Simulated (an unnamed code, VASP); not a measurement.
Bi2Te2O: VASP beside the unnamed code

File INCAR:

```
PREC = Accurate ; ENCUT = 600
EDIFF = 1E-7 ; ISMEAR = 0
SIGMA = 0.1 ; LREAL = F
LASPH = T ; NELM = 80
ALGO = Normal ; ISIF = 3
LWAVE = F ; LCHARG = F
GGA = PE ; IBRION = 2
NSW = 90 ; EDIFFG = -0.04
```

KPOINTS

```
Automatic mesh
0
Gamma
  6 6 2
```

The input POSCAR:

```
Bi2Te2O
1.0
    4.7978973700      0.0000000000      0.0000000000
   -2.3989486800      4.1551010100      0.0000000000
    0.0000000000      0.0000000000      7.8305000700
Bi Te O
2 2 1
Direct
    0.3333333300      0.6666666700      0.6387000100
    0.6666666700      0.3333333300      0.3612999900
    0.3333333300      0.6666666700      0.2719200000
    0.6666666700      0.3333333300      0.7280800000
    0.0000000000      0.0000000000      0.0000000000
```

Input for the unnamed code:

```yaml
crystal:
  lattice:
    - [4.79789737, 0.0, 0.0]
    - [-2.39894868, 4.15510101, 0.0]
    - [0.0, 0.0, 7.83050007]
  atoms:
    - { symbol: Bi, position: [0.33333333, 0.66666667, 0.63870001] }
    - { symbol: Bi, position: [0.66666667, 0.33333333, 0.36129999] }
    - { symbol: Te, position: [0.33333333, 0.66666667, 0.27192] }
    - { symbol: Te, position: [0.66666667, 0.33333333, 0.72808] }
    - { symbol: O, position: [0.0, 0.0, 0.0] }
basis:
  ecutwfc: 420
kpoints:
  mp_grid: { grid: [6, 6, 2] }
hamiltonian:
  xc: pbe
scf:
  occupations: { method: gaussian, width: 0.1 }
  lower_state_search: "off"
output:
  forces: true
  stress: true
  eigenvalues: true
relax:
  adjacent_minimum: "off"
  f_tol: 0.04
  max_steps: 70
  cell: { stress_tol: 0.4 }
```

Change from the starting cell: species swapped into the LaAl2Ge2 type (P-3m1, No. 164).

Alike in both runs: task relaxation of cell and atoms; functional PBE; k mesh 6 × 6 × 2; occupations gaussian, width 0.1 eV; no spin polarisation.

|  | VASP | unnamed code |
| --- | --- | --- |
| version | VASP 6.6.1 | unnamed code |
| potentials or method | VASP PAW PBE potentials, release 64 (Bi_d, Te, O) | scalar-relativistic, plane waves, PAW |
| plane-wave cutoff (eV) | 600 | 420 |
| valence electrons in the cell | 48 | 68 |

```csv
,VASP,unnamed code,unnamed code less VASP
relaxed volume (Å³/atom),29.16,27.64,-1.521
relaxed length of the cell vector where the two differ most in proportion (Å),9.964,9.604,-0.3608
```

VASP's potentials hold 48 valence electrons a cell and the unnamed code's 68, so a difference there can come from the potentials and not from the codes.

Neither program's run includes spin-orbit coupling.

Run times:

- unnamed code: 231 s of wall time on 1 thread of an Intel Xeon at 2.7 GHz, started by `dft run input.yaml --threads 1 --pin off --max-ram 2560MiB --backend cpu --events-out ev --progress --plain --runs-dir out`.

Each time is that of a single run on a shared host, so it is rough. The unnamed code's time covers its whole relaxation, of 24 steps. The unnamed code was a development build. These times show the scale of the cost.
